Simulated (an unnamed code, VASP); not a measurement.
**One calculation of LuTi3F, two programs**

```
CELL_PARAMETERS angstrom
4.40792 0.00000 0.00000
0.00000 4.40792 0.00000
0.00000 0.00000 4.40792
ATOMIC_POSITIONS crystal
Lu 0.50000 0.50000 0.50000
Ti 0.50000 0.00000 0.00000
Ti 0.00000 0.50000 0.00000
Ti 0.00000 0.00000 0.50000
F 0.00000 0.00000 0.00000
```

Alike in both runs: functional PBE; k mesh 4 × 4 × 4; occupations gaussian, width 0.1 eV; collinear spin.

The unnamed code relaxed the structure, and its values are those at the end. VASP's run is a single point on that final structure, the one shown.

|  | VASP | unnamed code |
| --- | --- | --- |
| version | VASP 6.6.1 | unnamed code |
| potentials or method | VASP PAW PBE potentials, release 64 (Lu, Ti_sv, F) | scalar-relativistic, plane waves, PAW |
| plane-wave cutoff (eV) | 520 | 420 |
| valence electrons in the cell | 68 | 68 |

```csv
,VASP,unnamed code,unnamed code less VASP
gap on the k mesh at the Fermi level (eV),none,none,-
pressure (GPa),0.0,-0.1,-0.11
net moment per atom (μB),0.00,0.00,0.000
```

A gap of «none» marks a metal or a gap that the smearing closes. The functional is the same, so the differences come from potentials, cutoffs and numerics. The unnamed code's warnings: seeded moment not kept.

Spin-orbit coupling is off throughout.

Cost of the runs:

|  | unnamed code | VASP |
| --- | --- | --- |
| wall time | 42 s | not given |
| run on | 1 thread | 1 core |
| processor | Intel Xeon Platinum 8375C (Ice Lake) | Intel Xeon Platinum 8259CL (Skylake/Cascade Lake) |
| launch command | `dft run input.yaml --threads 1 --pin off --max-ram 2560MiB --backend cpu --events-out ev --progress --plain --runs-dir out` | `mpirun -np 1 vasp_std > vasp.out` |

Each run was timed once on a shared host, so it is rough. The unnamed code's time covers its whole relaxation, of 4 steps. The unnamed code was a development build. These times show the scale of the cost.
